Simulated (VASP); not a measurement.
Here is a VASP 6.6.1 calculation.

File INCAR:

```
SYSTEM = HfTe2
PREC = Accurate ; ENCUT = 400
EDIFF = 1E-6 ; ISMEAR = 0
SIGMA = 0.1 ; LREAL = .FALSE.
LASPH = .TRUE. ; NELM = 120
ALGO = Normal ; ISIF = 2
LWAVE = .FALSE. ; LCHARG = .FALSE.
LDIPOL = .TRUE. ; IDIPOL = 3
DIPOL = 0.5 0.5 0.500 ; GGA = PE
IVDW = 12 ; NBANDS = 18
GGA_COMPAT = .FALSE. ; NELMDL = -8
```

KPOINTS

```
Automatic mesh
0
G
  12 12 1
  0 0 0
```

The input POSCAR:

```
HfTe2
1.0
    3.9050000000      0.0000000000      0.0000000000
   -1.9525000000      3.3818292018      0.0000000000
    0.0000000000      0.0000000000     32.0000000000
Hf Te
1 2
Direct
    0.0000000000      0.0000000000      0.5000000000
    0.3333333333      0.6666666667      0.5580312500
    0.6666666667      0.3333333333      0.4419687500
```

Potentials or basis: VASP PAW PBE potentials, release 64 (Hf_pv, Te).

Launch:

```sh
$ cat potpaw_PBE.64/Hf_pv/POTCAR potpaw_PBE.64/Te/POTCAR > POTCAR
$ mpirun -np 1 vasp_std > vasp.out
```

Problem. Predict the dispersion energy per atom.

Solution. -0.300 eV.

Problem. Estimate the band gap on the k mesh.

Solution. Zero (bands 11 and 12 overlap by 0.63 eV).

Problem. Predict the largest force.

Solution. 0.589 eV/Å.

Forces on the atoms (eV/Å):
```
Hf   0.000  0.000  0.000
Te   0.000  0.000 -0.589
Te   0.000  0.000  0.589
```

Caveat: spin-orbit coupling is left out, which moves the levels of the heavy elements.

Cost: the PBE+D3(BJ) single point behind this (3 atoms in its input) took 4.4 min of wall time on one MPI rank of Intel Xeon 8481C. The host was shared with other jobs, which can slow a run.
